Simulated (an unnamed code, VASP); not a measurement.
One calculation of Cd3SeS2, two programs

```
Cd Se S
1.0
    -2.09500    6.28500    2.96000
     2.09500   -6.28500    2.96000
     2.09500    6.28500   -2.96000
Cd Se S
3 1 2
Cartesian
  2.0950 4.1900 -1.4800
  0.0000 2.0950 1.4800
  0.0000 6.2850 1.4800
  0.0000 0.0000 0.0000
  0.0000 8.3800 0.0000
  0.0000 4.1900 0.0000
```

Alike in both runs: task relaxation of cell and atoms; functional PBE; k mesh 4 × 4 × 4; occupations gaussian, width 0.15 eV; no spin polarisation.

|  | VASP | unnamed code |
| --- | --- | --- |
| version | VASP 6.6.1 | unnamed code |
| potentials or method | VASP PAW PBE potentials, release 64 (Cd, Se, S) | scalar-relativistic, plane waves, PAW |
| plane-wave cutoff (eV) | 600 | 420 |
| valence electrons in the cell | 54 | 88 |

VASP gave:

- gap on the k mesh at the Fermi level, each at its own relaxed structure (eV): 0.79
- relaxed volume (Å³/atom): 27.28
- relaxed length of the cell vector where the two differ most in proportion (Å): 7.369

**Question.** Estimate the unnamed code's values.

**Answer.** gap on the k mesh at the Fermi level, each at its own relaxed structure (eV): 0.78; relaxed volume (Å³/atom): 27.25; relaxed length of the cell vector where the two differ most in proportion (Å): 7.373.

VASP's potentials hold 54 valence electrons a cell and the unnamed code's 88, so a difference there can come from the potentials and not from the codes.

The k mesh is coarse, so the values compare programs but aren't converged.

Run times:

- unnamed code: 45 s of wall time on 1 thread of an Arm Neoverse V2, started by `dft run input.yaml --threads 1 --pin off --max-ram 2560MiB --backend cpu --events-out ev --progress --plain --runs-dir out`.

Each time is that of a single run on a shared host, so it is rough. The unnamed code's time covers its whole relaxation, of 4 steps. The unnamed code was a development build.
